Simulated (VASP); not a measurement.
A run of VASP 6.6.1 is set up as follows.

Contents of INCAR:

```
SYSTEM = KSrCl3
  ALGO = Normal
  EDIFF = 1E-6
  ENCUT = 500
  GGA = CA
  GGA_COMPAT = .FALSE.
  ISIF = 2
  ISMEAR = 0
  LASPH = .TRUE.
  LCHARG = .FALSE.
  LREAL = .FALSE.
  LWAVE = .FALSE.
  NBANDS = 28
  NELM = 120
  PREC = Accurate
  SIGMA = 0.05
```

KPOINTS

```
k-points
0
G
  4 4 4
  0 0 0
```

File POSCAR:

```
KSrCl3
1.0
    5.9170566044      0.0000000000      0.0000000000
    0.0000000000      5.9170566044      0.0000000000
    0.0000000000      0.0000000000      5.9170566044
K Sr Cl
1 1 3
Direct
    0.0000000000      0.0000000000      0.0000000000
    0.5000000000      0.5000000000      0.5000000000
    0.5000000000      0.5000000000      0.0000000000
    0.5000000000      0.0000000000      0.5000000000
    0.0000000000      0.5000000000      0.5000000000
```

Potentials or basis: VASP PAW LDA potentials, release 64 (K_sv, Sr_sv, Cl).

Run with:

```console
$ cat potpaw_LDA.64/K_sv/POTCAR potpaw_LDA.64/Sr_sv/POTCAR potpaw_LDA.64/Cl/POTCAR > POTCAR
$ mpirun -np 1 vasp_std > vasp.out
```

Predict the pressure.

-3.5 GPa.

What does it give for the band gap on the k mesh?

3.87 eV (least direct gap 4.11 eV).

Caveat: the cell stands under tension. A k mesh can miss the band edges.

Run time: the LDA single point behind this (5 atoms in its input) needed 83 s of wall time on one MPI rank of Intel Xeon (Emerald Rapids). The host was shared with other jobs, which can slow a run.
